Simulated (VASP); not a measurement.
# OsIBr in VASP: notebook

Aim: see how the results for OsIBr move with the level of theory and the settings. Levels: PBE, PBEsol, LDA. Tasks: relaxation of cell and atoms.

Program: VASP 6.6.1. These are calculated values, not measurements. Logs are shortened: lines on timing, memory, paths and dates and some standing lists are left out, and cuts for length are marked.

### 1 The cell of the first run

The cell holds a slab with vacuum, 3 atoms: a = 3.642 Å, b = 3.642 Å, c = 18.000 Å, α = 90.00°, β = 90.00°, γ = 120.00°.

### 2 Relaxation of cell and atoms, PBE

The input, INCAR:

```
PREC = Accurate
ENCUT = 500
EDIFF = 1E-7
ISMEAR = -1
SIGMA = 0.02
LREAL = False
LASPH = True
NELM = 120
ALGO = Normal
ISIF = 3
LWAVE = False
LCHARG = False
LDIPOL = True
IDIPOL = 3
DIPOL = 0.5 0.5 0.500
GGA = PE
IBRION = 2
NSW = 80
EDIFFG = -0.005
GGA_COMPAT = False
NELMIN = 4
NELMDL = -8
LATTICE_CONSTRAINTS = .TRUE. .TRUE. .FALSE.
```

The input, KPOINTS:

```
regular mesh
0
Gamma
  12 12 1
```

The input, POSCAR:

```
OsIBr
1.0
    3.6419878900      0.0000000000      0.0000000000
   -1.8209939450      3.1540540330      0.0000000000
    0.0000000000      0.0000000000     18.0000000000
Os Br I
1 1 1
Direct
    0.3333333333      0.6666666667      0.5000000000
    0.6666666667      0.3333333333      0.5987765744
    0.6666666667      0.3333333333      0.4012234256
```

Potentials or basis: VASP PAW PBE potentials, release 64 (Os, Br, I).

Started as:

```sh
> cat potpaw_PBE.64/Os/POTCAR potpaw_PBE.64/Br/POTCAR potpaw_PBE.64/I/POTCAR > POTCAR
> mpirun -np 1 vasp_std > vasp.out
```

OUTCAR:

```text
PREC = Accurate
   ENCUT = 500
   EDIFF = 1E-7
   ISMEAR = -1
   LREAL = False
   LASPH = True
   NELM = 120
   ISIF = 3
   GGA = PE
   IBRION = 2
   NSW = 80
   EDIFFG = -0.005
   NELMIN = 4
   NELMDL = -8

 ion  position               nearest neighbor table
   1  0.333  0.667  0.500-   2 2.75   3 2.75   2 2.75   3 2.75   2 2.75   3 2.75
   2  0.667  0.333  0.599-   1 2.75   1 2.75   1 2.75
   3  0.667  0.333  0.401-   1 2.75   1 2.75   1 2.75

  LATTYP: Found a hexagonal cell.
 ALAT       =     3.6419878900
 C/A-ratio  =     4.9423558078

  Lattice vectors:

 A1 = (   3.6419878900,   0.0000000000,   0.0000000000)
 A2 = (  -1.8209939450,   3.1540540330,   0.0000000000)
 A3 = (   0.0000000000,   0.0000000000,  18.0000000000)

Analysis of symmetry for initial positions (statically):
=====================================================================
 Subroutine PRICEL returns:
 Original cell was already a primitive cell.

 Routine SETGRP: Setting up the symmetry group for a
 hexagonal supercell.

 Subroutine GETGRP returns: Found  6 space group operations
 (whereof  6 operations were pure point group operations)
 out of a pool of 24 trial point group operations.

The static configuration has the point symmetry C_3v.

Analysis of symmetry for dynamics (positions and initial velocities):
=====================================================================
 Subroutine PRICEL returns:
 Original cell was already a primitive cell.

 Routine SETGRP: Setting up the symmetry group for a
 hexagonal supercell.

 Subroutine GETGRP returns: Found  6 space group operations
 (whereof  6 operations were pure point group operations)
 out of a pool of 24 trial point group operations.

The dynamic configuration has the point symmetry C_3v.

 Subroutine INISYM returns: Found  6 space group operations
 (whereof  6 operations are pure point group operations),
 and found     1 'primitive' translations

----------------------------------------------------------------------------------------

                                     Primitive cell

  volume of cell :     206.7665

  direct lattice vectors                    reciprocal lattice vectors
     3.641987890  0.000000000  0.000000000     0.274575323  0.158526136  0.000000000
    -1.820993945  3.154054033  0.000000000     0.000000000  0.317052273  0.000000000
     0.000000000  0.000000000 18.000000000     0.000000000  0.000000000  0.055555556

  length of vectors
     3.641987890  3.641987890 18.000000000     0.317052273  0.317052273  0.055555556

  position of ions in fractional coordinates (direct lattice)
     0.333333333  0.666666667  0.500000000
     0.666666667  0.333333333  0.598776574
     0.666666667  0.333333333  0.401223426

  ion indices of the primitive-cell ions
   primitive index   ion index
                 1           1
                 2           2
                 3           3

----------------------------------------------------------------------------------------

 KPOINTS: regular mesh

Automatic generation of k-mesh.
 Grid dimensions read from file:
 generate k-points for:   12   12    1

 Generating k-lattice:

  Cartesian coordinates                     Fractional coordinates (reciprocal lattice)
     0.022881277  0.013210511  0.000000000     0.083333333  0.000000000  0.000000000
     0.000000000  0.026421023  0.000000000     0.000000000  0.083333333  0.000000000
     0.000000000  0.000000000  0.055555556     0.000000000  0.000000000  1.000000000

  Length of vectors
     0.026421023  0.026421023  0.055555556

  Shift w.r.t. Gamma in fractional coordinates (k-lattice)
     0.000000000  0.000000000  0.000000000

 Subroutine IBZKPT returns following result:
 ===========================================

 Found     19 irreducible k-points:

 Following reciprocal coordinates:
            Coordinates               Weight
  0.000000  0.000000  0.000000      1.000000
  0.083333  0.000000  0.000000      6.000000
  0.166667  0.000000  0.000000      6.000000
  0.250000 -0.000000  0.000000      6.000000
[... 41 lines left out ...]
   POTIM  = 0.5000    time-step for ionic-motion
   TEBEG  =    0.0;   TEEND  =   0.0 temperature during run
   PSTRESS=    0.0 pullay stress
   NELECT =      22.0000    total number of electrons
   NUPDOWN=      -1.0000    fix difference up-down
   EMIN   =  10.00;   EMAX   =-10.00  energy-range for DOS
   EFERMI =   0.00;   METHOD = LEGACY
   ISMEAR =    -1;   SIGMA  =   0.02  broadening in eV -4-tet -1-fermi 0-gaus
   EFERMI_NEDOS =   21; number of points for ismear=-14 and -15
   IALGO  =     38    algorithm
   IMIX   =      4    mixing-type and parameters
     AMIX     =   0.40;   BMIX     =  1.00
     AMIX_MAG =   1.60;   BMIX_MAG =  1.00
  volume/ion in A,a.u.               =      68.92       465.11
  Fermi-wavevector in a.u.,A,eV,Ry     =   0.775751  1.465957  8.187845  0.601790
  Thomas-Fermi vector in A             =   1.878084
   LORBIT       =      0    0 simple, 1 ext, 2 COOP (PROOUT), +10 PAW based schemes
   GGA     = PE    functional components
   LHFCALC =     F    Hartree Fock is set to
   AEXX    =    0.0000 exact exchange contribution
   IVDW    =     0    specifies the selected vdW correction
   LEPSILON=     F    determine dielectric tensor
   LRPA    =     F    only Hartree local field effects (RPA)
 conjugate gradient relaxation of ions
 non-spin polarized calculation
  energy-cutoff  :      500.00
  volume of cell :      206.77
 maximum number of plane-waves:      5309
 NGX is ok and might be reduce to    28
   NGX = 13   NGY = 13   NGZ = 65

--------------------------------------- Ionic step        1  -------------------------------------------

 number of electron      21.9999998 magnetization

 Free energy of the ion-electron system (eV)
  ---------------------------------------------------
  ext. energy  EPLUGINS =         0.00000000
  ---------------------------------------------------
  free energy    TOTEN  =       -11.25729671 eV

  energy without entropy =      -11.24911839  energy(sigma->0) =      -11.25320755

------------------------ aborting loop because EDIFF is reached ----------------------------------------

  FORCE on cell =-STRESS in cart. coord.  units (eV):
  Direction    XX          YY          ZZ          XY          YZ          ZX
  --------------------------------------------------------------------------------------
  -------------------------------------------------------------------------------------
  Total       -0.4523421     -0.4523421     -3.3822635      0.0000000      0.0000000      0.0000000
  in kB       -3.5050764     -3.5050764    -26.2082416      0.0000000      0.0000000      0.0000000
  external PRESSURE =     -11.0727981 kB  Pullay stress =       0.0000000 kB
[... 92 lines left out ...]
  FREE ENERGIE OF THE ION-ELECTRON SYSTEM (eV)
  ---------------------------------------------------
  free  energy   TOTEN  =       -11.4590354767 eV

  energy  without entropy=      -11.4590354761  energy(sigma->0) =      -11.45903548

 E-fermi :   0.0449     XC(G=0):  -4.2151

 val. band max:       -0.2320176783   @ k =   0.3333   0.3333   0.0000
 cond. band min:       0.3524996824   @ k =   0.1667   0.1667   0.0000
 fundamental gap:      0.5845173607
 Fermi energy:         0.0448970522

 k-point     1 :       0.0000    0.0000    0.0000
  band No.  band energies     occupation
      1     -16.9175      2.00000
      2     -15.8529      2.00000
      3      -7.7738      2.00000
      4      -5.4468      2.00000
      5      -5.4468      2.00000
      6      -3.8110      2.00000
      7      -3.3458      2.00000
      8      -3.3458      2.00000
      9      -1.8532      2.00000
     10      -0.8689      2.00000
     11      -0.8689      2.00000
     12       1.0852      0.00000
     13       1.0852      0.00000
     14       1.6250      0.00000
[... 311 lines left out ...]
      2     -15.2071      2.00000
      3      -7.6238      2.00000
      4      -7.4779      2.00000
      5      -6.0868      2.00000
      6      -5.0599      2.00000
      7      -4.6694      2.00000
      8      -4.0324      2.00000
      9      -2.3231      2.00000
     10      -1.7547      2.00000
     11      -0.2320      2.00000
     12       0.3954      0.00000
     13       1.2611      0.00000
     14       3.0519      0.00000
     15       3.3945      0.00000

[... ionic steps 4 to 17 ...]

--------------------------------------- Ionic step       18  -------------------------------------------

 number of electron      22.0000001 magnetization

------------------------ aborting loop because EDIFF is reached ----------------------------------------
[... 69 lines left out ...]
--------------------------------------- Ionic step       20  -------------------------------------------

 number of electron      22.0000001 magnetization

 dipolmoment           0.000000      0.000000      0.155562 electrons x Angstroem

 Free energy of the ion-electron system (eV)
  ---------------------------------------------------
  ext. energy  EPLUGINS =         0.00000000
  ---------------------------------------------------
  free energy    TOTEN  =       -12.04412070 eV

  energy without entropy =      -12.04412068  energy(sigma->0) =      -12.04412069

 E-fermi :  -0.6715     XC(G=0):  -4.0281

 val. band max:       -0.9517133792   @ k =   0.3333   0.3333   0.0000
 cond. band min:      -0.3797009745   @ k =   0.5000  -0.0000   0.0000
 fundamental gap:      0.5720124048
 Fermi energy:        -0.6714908412

 k-point     1 :       0.0000    0.0000    0.0000
  band No.  band energies     occupation
      1     -16.8647      2.00000
      2     -15.9580      2.00000
      3      -7.6806      2.00000
      4      -5.8906      2.00000
      5      -5.8906      2.00000
      6      -3.9384      2.00000
      7      -3.6832      2.00000
      8      -3.6832      2.00000
      9      -2.0010      2.00000
     10      -1.5065      2.00000
     11      -1.5065      2.00000
     12       0.3769      0.00000
     13       0.3769      0.00000
     14       0.9722      0.00000
[... 313 lines left out ...]
      4      -7.5005      2.00000
      5      -6.3033      2.00000
      6      -5.0838      2.00000
      7      -4.7515      2.00000
      8      -4.1235      2.00000
      9      -2.7784      2.00000
     10      -2.2826      2.00000
     11      -0.9517      2.00000
     12      -0.1397      0.00000
     13       0.2251      0.00000
     14       2.4345      0.00000
     15       2.9573      0.00000

------------------------ aborting loop because EDIFF is reached ----------------------------------------

 vacuum level on the upper side and lower side of the slab       (xc-potential included)         1.044        -1.160

  FORCE on cell =-STRESS in cart. coord.  units (eV):
  Direction    XX          YY          ZZ          XY          YZ          ZX
  --------------------------------------------------------------------------------------
  -------------------------------------------------------------------------------------
  Total        0.0008000      0.0008000     -0.0005646      0.0000000      0.0000000      0.0000000
  in kB        0.0057657      0.0057657     -0.0040688      0.0000000      0.0000000      0.0000000
  external PRESSURE =       0.0024876 kB  Pullay stress =       0.0000000 kB
[... 18 lines left out ...]
  FREE ENERGIE OF THE ION-ELECTRON SYSTEM (eV)
  ---------------------------------------------------
  free  energy   TOTEN  =       -12.0441206952 eV

  energy  without entropy=      -12.0441206806  energy(sigma->0) =      -12.04412069

 reached required accuracy - stopping structural energy minimisation

 vacuum level on the upper side and lower side of the slab         4.464         2.189
```

Wall time 13 min (1 thread of Intel Xeon Platinum 8488C (Sapphire Rapids), shared host); peak memory 0.38 GiB.

What came out:

```yaml
Free_energy: -12.0441 eV
Relaxed_cell: a = 3.776 Å, b = 3.776 Å, c = 18.000 Å, α = 90.00°, β = 90.00°, γ = 120.00°
Space_group_after_relaxing_to_0.1_Å: P3m1 (No. 156)
Energy_gained_by_relaxing: 262.3 meV/atom
Ionic_steps: 20
Band_gap_on_the_k_mesh: 0.57 eV (least direct gap 0.81 eV)
```

The path:
```csv
step,energy change (eV),largest force (eV/Å),pressure (GPa),volume (Å³)
1,0.0000,1.4748,-1.11,206.77
2,-0.1822,1.8383,-0.04,203.77
3,-0.2017,2.8301,6.32,194.91
4,-0.3484,2.0565,1.29,201.02
5,-0.4375,1.0344,3.36,197.95
6,-0.4389,1.4125,2.93,198.50
7,-0.4734,0.9718,3.14,199.10
8,-0.5058,0.7729,3.63,200.33
9,-0.5583,0.6788,3.21,202.33
10,-0.6809,0.4290,2.06,208.38
11,-0.7855,0.0527,0.21,220.75
12,-0.7868,0.0174,0.03,222.24
13,-0.7868,0.0069,-0.03,222.69
14,-0.7868,0.0093,-0.02,222.62
15,-0.7868,0.0174,0.01,222.41
16,-0.7868,0.0188,0.01,222.37
17,-0.7868,0.0133,0.01,222.36
18,-0.7868,0.0081,0.00,222.32
19,-0.7868,0.0062,0.00,222.32
20,-0.7868,0.0009,0.00,222.31
```

Final structure:
```xyz
3
Lattice="3.7764 0.0000 0.0000 -1.8882 3.2704 0.0000 0.0000 0.0000 18.0000" Properties=species:S:1:pos:R:3 pbc="T T T"
Os    0.0000    2.1803    8.7924
Br    1.8882    1.0901   10.7288
I     1.8882    1.0901    7.4789
```

Levels at points of the mesh, in eV from the valence-band top:
```
           k point  band 7  band 8  band 9  band 10  band 11  band 12  band 13  band 14  band 15
(0.00, 0.00, 0.00)   -2.73   -2.73   -1.05    -0.55    -0.55     1.33     1.33     1.92     3.13
(0.50, 0.00, 0.00)   -3.03   -2.82   -1.87    -0.70    -0.63     0.57     1.23     2.30     4.73
```

Caveat: the relaxation moved the vacuum too, so the length across it says nothing of the material; spin-orbit coupling is left out, which moves the levels of the heavy elements.

[end of part 1 of 2]
